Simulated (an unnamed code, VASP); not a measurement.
Li2O: VASP beside the unnamed code

```
CELL_PARAMETERS angstrom
0.00000 2.27287 2.27287
2.27287 0.00000 2.27287
2.27287 2.27287 0.00000
ATOMIC_POSITIONS crystal
O 0.00000 0.00000 0.00000
Li 0.25000 0.25000 0.25000
Li 0.75000 0.75000 0.75000
```

Alike in both runs: task single point; functional PBE; k mesh 4 × 4 × 4; no spin polarisation.

|  | VASP | unnamed code |
| --- | --- | --- |
| version | VASP 6.6.1 | unnamed-code-dev |
| potentials or method | VASP PAW PBE potentials, release 64 (O, Li_sv), cutoff 750 eV | hard PAW set made for 700 eV |
| occupations | gaussian, width 0.01 eV | fixed |

|  | VASP | unnamed code | unnamed code less VASP |
| --- | --- | --- | --- |
| gap on the k mesh at the Fermi level (eV) | 5.07 | 5.08 | +0.009 |

The k mesh is coarse, so the values compare programs but aren't converged.
